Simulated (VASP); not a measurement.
# H4NF (P6_3mc) in VASP: a series of runs

H4NF is run at these levels: PBEsol; tasks: single point, relaxation of cell and atoms.

All numbers are computed with VASP 6.6.1; they aren't measurements. Logs are shortened: lines on timing, memory, paths and dates and some standing lists are left out, and cuts for length are marked.

## 1. The cell of the first run

It takes space group P6_3mc (No. 186, hexagonal). The conventional cell has a = 4.401 Å, b = 4.401 Å, c = 7.140 Å, α = 90.00°, β = 90.00°, γ = 120.00°. H (site symmetry 3m) has 1 N at 1.06 Å within 1.4 Å. H (site symmetry m) has 1 N at 1.06 Å within 1.4 Å. Within 1.4 Å of N (site symmetry 3m) lie 4 H at 1.06 Å. F (site symmetry 3m) has 4 H at 1.63 Å within 2.2 Å.

## 2. Single point, PBEsol

INCAR

```
PREC = Accurate
ENCUT = 520
EDIFF = 1E-6
ISMEAR = 0
SIGMA = 0.02
LREAL = False
LASPH = True
NELM = 60
ALGO = Normal
ISIF = 2
LWAVE = False
LCHARG = False
GGA = PS
NBANDS = 28
```

KPOINTS

```
Automatic mesh
0
Gamma
  6 6 4
```

POSCAR

```
H4NF
1.0
    4.4006125507      0.0000000000      0.0000000000
   -2.2003062754      3.8110422611      0.0000000000
    0.0000000000      0.0000000000      7.1397247934
H N F
8 2 2
Direct
    0.3333333333      0.6666666667      0.2262344661
    0.6666666667      0.3333333333      0.7262344661
    0.4640953558      0.5359046442      0.4234164381
    0.9281907117      0.4640953558      0.9234164381
    0.4640953558      0.9281907117      0.4234164381
    0.5359046442      0.4640953558      0.9234164381
    0.0718092883      0.5359046442      0.4234164381
    0.5359046442      0.0718092883      0.9234164381
    0.3333333333      0.6666666667      0.3742624817
    0.6666666667      0.3333333333      0.8742624817
    0.3333333333      0.6666666667     -0.0022462620
    0.6666666667      0.3333333333      0.4977537380
```

Potentials or basis: VASP PAW PBE potentials, release 64 (H, N, F).

Launch:

```console
cat potpaw_PBE.64/H/POTCAR potpaw_PBE.64/N/POTCAR potpaw_PBE.64/F/POTCAR > POTCAR
mpirun -np 1 vasp_std > vasp.out
```

OUTCAR:

```text
PREC = Accurate
   ENCUT = 520
   EDIFF = 1E-6
   ISMEAR = 0
   LREAL = False
   LASPH = True
   NELM = 60
   ISIF = 2
   GGA = PS

 ion  position               nearest neighbor table
   1  0.333  0.667  0.226-   9 1.06
   2  0.667  0.333  0.726-  10 1.06
   3  0.464  0.536  0.423-   9 1.06
   4  0.928  0.464  0.923-  10 1.06
   5  0.464  0.928  0.423-   9 1.06
   6  0.536  0.464  0.923-  10 1.06
   7  0.072  0.536  0.423-   9 1.06
   8  0.536  0.072  0.923-  10 1.06
   9  0.333  0.667  0.374-   7 1.06   5 1.06   3 1.06   1 1.06
  10  0.667  0.333  0.874-   4 1.06   8 1.06   6 1.06   2 1.06
  11  0.333  0.667  0.998-
  12  0.667  0.333  0.498-

  LATTYP: Found a hexagonal cell.
 ALAT       =     4.4006125507
 C/A-ratio  =     1.6224388562

  Lattice vectors:

 A1 = (   4.4006125507,   0.0000000000,   0.0000000000)
 A2 = (  -2.2003062754,   3.8110422611,   0.0000000000)
 A3 = (   0.0000000000,   0.0000000000,   7.1397247934)

Analysis of symmetry for initial positions (statically):
=====================================================================
 Subroutine PRICEL returns:
 Original cell was already a primitive cell.

 Routine SETGRP: Setting up the symmetry group for a
 hexagonal supercell.

 Subroutine GETGRP returns: Found 12 space group operations
 (whereof  6 operations were pure point group operations)
 out of a pool of 24 trial point group operations.

The static configuration has the point symmetry C_3v.
 The point group associated with its full space group is C_6v.

Analysis of symmetry for dynamics (positions and initial velocities):
=====================================================================
 Subroutine PRICEL returns:
 Original cell was already a primitive cell.

 Routine SETGRP: Setting up the symmetry group for a
 hexagonal supercell.

 Subroutine GETGRP returns: Found 12 space group operations
 (whereof  6 operations were pure point group operations)
 out of a pool of 24 trial point group operations.

The dynamic configuration has the point symmetry C_3v.
 The point group associated with its full space group is C_6v.

 Subroutine INISYM returns: Found 12 space group operations
 (whereof  6 operations are pure point group operations),
 and found     1 'primitive' translations

[... 116 lines left out ...]
   ISIF   =      2    stress and relaxation
   ISYM   =      2    0-nonsym 1-usesym 2-fastsym
   POTIM  = 0.5000    time-step for ionic-motion
   TEBEG  =    0.0;   TEEND  =   0.0 temperature during run
   PSTRESS=    0.0 pullay stress
   NELECT =      32.0000    total number of electrons
   NUPDOWN=      -1.0000    fix difference up-down
   EMIN   =  10.00;   EMAX   =-10.00  energy-range for DOS
   EFERMI =   0.00;   METHOD = LEGACY
   ISMEAR =     0;   SIGMA  =   0.02  broadening in eV -4-tet -1-fermi 0-gaus
   EFERMI_NEDOS =   21; number of points for ismear=-14 and -15
   IALGO  =     38    algorithm
   IMIX   =      4    mixing-type and parameters
     AMIX     =   0.40;   BMIX     =  1.00
     AMIX_MAG =   1.60;   BMIX_MAG =  1.00
  volume/ion in A,a.u.               =       9.98        67.34
  Fermi-wavevector in a.u.,A,eV,Ry     =   1.054497  1.992710 15.129189  1.111964
  Thomas-Fermi vector in A             =   2.189659
   LORBIT       =      0    0 simple, 1 ext, 2 COOP (PROOUT), +10 PAW based schemes
   GGA     = PS    functional components
   LHFCALC =     F    Hartree Fock is set to
   AEXX    =    0.0000 exact exchange contribution
   IVDW    =     0    specifies the selected vdW correction
   LEPSILON=     F    determine dielectric tensor
   LRPA    =     F    only Hartree local field effects (RPA)
 non-spin polarized calculation
 Gauss-broadening in eV      SIGMA  =   0.02
  energy-cutoff  :      520.00
  volume of cell :      119.74
 maximum number of plane-waves:      3273
 NGX is ok and might be reduce to    36
   NGX = 17   NGY = 17   NGZ = 27

 number of electron      32.0000003 magnetization

 Free energy of the ion-electron system (eV)
  ---------------------------------------------------
  ext. energy  EPLUGINS =         0.00000000
  ---------------------------------------------------
  free energy    TOTEN  =       -59.25995852 eV

  energy without entropy =      -59.25995852  energy(sigma->0) =      -59.25995852

 E-fermi :  -4.0597     XC(G=0):  -6.6347

 val. band max:       -4.2346342253   @ k =   0.3333   0.3333   0.0000
 cond. band min:       1.9481390923   @ k =   0.0000   0.0000   0.0000
 fundamental gap:      6.1827733176
 Fermi energy:        -4.0596940484

 k-point     1 :       0.0000    0.0000    0.0000
  band No.  band energies     occupation
      1     -23.5598      2.00000
      2     -23.4639      2.00000
      3     -19.0864      2.00000
      4     -18.9052      2.00000
      5      -9.0654      2.00000
      6      -9.0654      2.00000
[... 640 lines left out ...]
     27      10.0138      0.00000
     28      10.0138      0.00000

------------------------ aborting loop because EDIFF is reached ----------------------------------------

  FORCE on cell =-STRESS in cart. coord.  units (eV):
  Direction    XX          YY          ZZ          XY          YZ          ZX
  --------------------------------------------------------------------------------------
  -------------------------------------------------------------------------------------
  Total       -0.1594373     -0.1594373     -0.1503636      0.0000000     -0.0000000      0.0000000
  in kB       -2.1333508     -2.1333508     -2.0119392      0.0000000     -0.0000000      0.0000000
  external PRESSURE =      -2.0928803 kB  Pullay stress =       0.0000000 kB

 VOLUME and BASIS-vectors are now :
 -----------------------------------------------------------------------------
  energy-cutoff  :      520.00
  volume of cell :      119.74
      direct lattice vectors                 reciprocal lattice vectors
     4.400612551  0.000000000  0.000000000     0.227241092  0.131197705  0.000000000
    -2.200306275  3.811042261  0.000000000     0.000000000  0.262395411  0.000000000
     0.000000000  0.000000000  7.139724793     0.000000000  0.000000000  0.140061421

 POSITION                                       TOTAL-FORCE (eV/Angst)
 -----------------------------------------------------------------------------------
     -0.00000      2.54069      1.61525        -0.000000      0.000000     -0.014985
      2.20031      1.27035      5.18511        -0.000000      0.000000     -0.014985
      0.86315      2.04236      3.02308         0.013329     -0.007696      0.005681
      3.06346      1.76869      6.59294         0.013329      0.007696      0.005681
     -0.00000      3.53737      3.02308        -0.000000      0.015391      0.005681
      1.33716      1.76869      6.59294        -0.013329      0.007696      0.005681
     -0.86315      2.04236      3.02308        -0.013329     -0.007696      0.005681
      2.20031      0.27367      6.59294         0.000000     -0.015391      0.005681
     -0.00000      2.54069      2.67213        -0.000000      0.000000     -0.002312
      2.20031      1.27035      6.24199        -0.000000      0.000000     -0.002312
     -0.00000      2.54069      7.12369        -0.000000      0.000000      0.000254
      2.20031      1.27035      3.55382        -0.000000      0.000000      0.000254
 -----------------------------------------------------------------------------------
    total drift:                                0.000000      0.000000     -0.000893

  FREE ENERGIE OF THE ION-ELECTRON SYSTEM (eV)
  ---------------------------------------------------
  free  energy   TOTEN  =       -59.2599585250 eV

  energy  without entropy=      -59.2599585250  energy(sigma->0) =      -59.25995852
```

It took 2 min on 1 thread of Intel Xeon Platinum 8259CL at 2.50GHz (Skylake/Cascade Lake), shared host; peak memory 0.27 GiB.

Results:

* Free energy: -59.2600 eV
* Pressure: -0.2 GPa
* Largest force: 0.016 eV/Å
* Band gap on the k mesh: 6.18 eV (least direct gap 6.47 eV)

Forces in eV/Å, atoms in the order of the input:
```
H    0.000  0.000 -0.015
H    0.000  0.000 -0.015
H    0.013 -0.008  0.006
H    0.013  0.008  0.006
H    0.000  0.015  0.006
H   -0.013  0.008  0.006
H   -0.013 -0.008  0.006
H    0.000 -0.015  0.006
N    0.000  0.000 -0.002
N    0.000  0.000 -0.002
F    0.000  0.000  0.000
F    0.000  0.000  0.000
```

Levels at points of the mesh, in eV from the valence-band top:
```
           k point  band 14  band 15  band 16  band 17  band 18  band 19
(0.00, 0.00, 0.00)    -0.49    -0.29    -0.29     6.18     8.88     9.56
(0.50, 0.00, 0.00)    -0.28    -0.07    -0.03     8.74     9.07     9.66
(0.00, 0.00, 0.50)    -0.40    -0.40    -0.40     7.19     7.19    11.52
(0.50, 0.00, 0.50)    -0.18    -0.17    -0.17     9.05     9.05    10.01
```

Caveat: the PAW data sets were made with another functional, which shifts forces and pressure a little. A k mesh can miss the band edges.

## 3. Relaxation of cell and atoms, PBEsol

This run uses another cell than the first one, of 10.17 Å³/atom.

INCAR

```
PREC     = Accurate       # precision mode
ENCUT    = 600            # plane-wave cutoff, eV
EDIFF    = 1E-6           # SCF threshold, eV
ISMEAR   = 0              # smearing method
SIGMA    = 0.02           # smearing width, eV
LREAL    = F              # projectors in reciprocal space
LASPH    = T              # aspherical terms in the spheres
NELM     = 100            # most SCF steps
ALGO     = Normal         # electronic algorithm
ISIF     = 3              # what is computed and relaxed
LWAVE    = F              # write WAVECAR
LCHARG   = F              # write CHGCAR
GGA      = PS             # functional
IBRION   = 2              # ionic algorithm
NSW      = 70             # ionic steps
EDIFFG   = -0.005         # ionic threshold
```

KPOINTS

```
regular mesh
0
Gamma
  6 6 4
```

POSCAR

```
H4NF
1.0
    4.4321110495      0.0000000000      0.0000000000
   -2.2160555248      3.8383207613      0.0000000000
    0.0000000000      0.0000000000      7.1769022815
H N F
8 2 2
Direct
    0.3333333333      0.6666666667      0.2278539416
    0.6666666667      0.3333333333      0.7278539416
    0.4624930038      0.5375069962      0.4229494331
    0.9249860075      0.4624930038      0.9229494331
    0.4624930038      0.9249860075      0.4229494331
    0.5375069962      0.4624930038      0.9229494331
    0.0750139925      0.5375069962      0.4229494331
    0.5375069962      0.0750139925      0.9229494331
    0.3333333333      0.6666666667      0.3743494972
    0.6666666667      0.3333333333      0.8743494972
    0.3333333333      0.6666666667     -0.0025517381
    0.6666666667      0.3333333333      0.4974482619
```

Potentials or basis: VASP PAW PBE potentials, release 64 (H, N, F).

Launch:

```console
cat potpaw_PBE.64/H/POTCAR potpaw_PBE.64/N/POTCAR potpaw_PBE.64/F/POTCAR > POTCAR
mpirun -np 1 vasp_std > vasp.out
```

Wall time 6.1 min (1 thread of Intel Xeon Platinum 8259CL at 2.50GHz (Skylake/Cascade Lake), shared host); peak memory 0.3 GiB.

Results (log left out):

```yaml
Free_energy: -59.2789 eV
Relaxed_volume: 9.89 Å³/atom
Relaxed_cell: a = 4.390 Å, b = 4.390 Å, c = 7.113 Å, α = 90.00°, β = 90.00°, γ = 120.00°
Space_group_after_relaxing_to_0.1_Å: P6_3mc (No. 186)
Energy_gained_by_relaxing: 1.3 meV/atom
Ionic_steps: 9
Pressure_after_relaxing: 0.0 GPa
Band_gap_on_the_k_mesh: 6.21 eV (least direct gap 6.51 eV)
```

Forces on the atoms (eV/Å):
```
H    0.000  0.000  0.002
H    0.000  0.000  0.002
H    0.000  0.000 -0.001
H    0.000  0.000 -0.001
H    0.000  0.000 -0.001
H    0.000  0.000 -0.001
H    0.000  0.000 -0.001
H    0.000  0.000 -0.001
N    0.000  0.000  0.000
N    0.000  0.000  0.000
F    0.000  0.000  0.001
F    0.000  0.000  0.001
```

The path:
```csv
step,energy change (eV),largest force (eV/Å),pressure (GPa),volume (Å³)
1,0.0000,0.2241,-0.10,122.09
2,-0.0047,0.1227,-1.26,121.98
3,-0.0064,0.0078,-0.88,122.02
4,-0.0107,0.0094,-0.65,121.07
5,-0.0153,0.0237,0.06,118.53
6,-0.0153,0.0219,-0.02,118.78
7,-0.0153,0.0224,0.00,118.71
8,-0.0151,0.1012,0.03,118.69
9,-0.0153,0.0023,0.01,118.71
```

Final structure:
```cif
data_structure
_symmetry_space_group_name_H-M 'P 1'
_symmetry_Int_Tables_number 1
_cell_length_a 4.3899
_cell_length_b 4.3899
_cell_length_c 7.1129
_cell_angle_alpha 90.000
_cell_angle_beta 90.000
_cell_angle_gamma 120.000
_cell_volume 118.71
loop_
_atom_site_label
_atom_site_type_symbol
_atom_site_fract_x
_atom_site_fract_y
_atom_site_fract_z
_atom_site_occupancy
H1 H 0.33333 0.66667 0.22568 1
H2 H 0.66667 0.33333 0.72568 1
H3 H 0.46446 0.53554 0.42365 1
H4 H 0.92892 0.46446 0.92365 1
H5 H 0.46446 0.92892 0.42365 1
H6 H 0.53554 0.46446 0.92365 1
H7 H 0.07108 0.53554 0.42365 1
H8 H 0.53554 0.07108 0.92365 1
N1 N 0.33333 0.66667 0.37432 1
N2 N 0.66667 0.33333 0.87432 1
F1 F 0.33333 0.66667 0.99756 1
F2 F 0.66667 0.33333 0.49756 1
```

Levels at points of the mesh, in eV from the valence-band top:
| k point | band 12 | band 13 | band 14 | band 15 | band 16 | band 17 | band 18 | band 19 | band 20 | band 21 |
| --- | --- | --- | --- | --- | --- | --- | --- | --- | --- | --- |
| (0.00, 0.00, 0.00) | -0.52 | -0.52 | -0.50 | -0.30 | -0.30 | 6.21 | 8.92 | 9.61 | 12.68 | 12.74 |
| (0.50, 0.00, 0.00) | -0.74 | -0.30 | -0.29 | -0.07 | -0.03 | 8.76 | 9.11 | 9.68 | 10.34 | 11.41 |
| (0.00, 0.00, 0.50) | -0.61 | -0.41 | -0.41 | -0.41 | -0.41 | 7.23 | 7.23 | 11.57 | 11.57 | 12.86 |
| (0.50, 0.00, 0.50) | -0.88 | -0.19 | -0.19 | -0.17 | -0.17 | 9.07 | 9.07 | 10.06 | 10.06 | 11.56 |

Caveat: the PAW data sets were made with another functional, which shifts forces and pressure a little.
